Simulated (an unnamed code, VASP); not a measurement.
Two plane-wave programs on La

```xyz
8
Lattice="6.4635 0.0000 0.0000 0.0000 6.4635 0.0000 0.0000 0.0000 6.4635" Properties=species:S:1:pos:R:3 pbc="T T T"
La    0.0000    0.0000    0.0000
La    3.2317    3.2317    3.2317
La    1.6159    0.0000    3.2317
La    4.8476    0.0000    3.2317
La    3.2317    1.6159    0.0000
La    3.2317    4.8476    6.4635
La    6.4635    3.2317    1.6159
La    6.4635    3.2317    4.8476
```

Alike in both runs: functional PBEsol; k mesh 4 × 4 × 4; occupations fermi-dirac, width 0.1 eV; no spin polarisation.

The unnamed code relaxed the structure, and its values are those at the end. VASP's run is a single point on that final structure, the one shown.

```csv
,VASP,unnamed code
version,VASP 6.6.1,unnamed code
potentials or method,"VASP PAW PBE potentials, release 64 (La)","plane waves (420 eV) with PAW, scalar-relativistic"
plane-wave cutoff (eV),520,420
valence electrons in the cell,88,88
```

```tsv
	VASP	unnamed code	unnamed code less VASP
pressure (GPa)	0.1	0.0	-0.05
```

VASP's potentials were made for PBE, not for PBEsol, and the unnamed code warns of the same on its side.

Neither program's run includes spin-orbit coupling.

How long it took:

|  | unnamed code | VASP |
| --- | --- | --- |
| wall time | 18 s | not given |
| run on | 4 threads | 1 core |
| processor | Arm Neoverse V1 | Intel Xeon Platinum 8259CL (Skylake/Cascade Lake) |
| launch command | `dft run input.yaml --threads 4 --pin off --max-ram 8192MiB --backend cpu --events-out ev --progress --plain --runs-dir out` | `mpirun -np 1 vasp_std > vasp.out` |

Each run was timed once on a host shared with other jobs, which can slow it. The unnamed code's time covers its whole relaxation, of 5 steps. The unnamed code was a development build. These times show the scale of the cost.
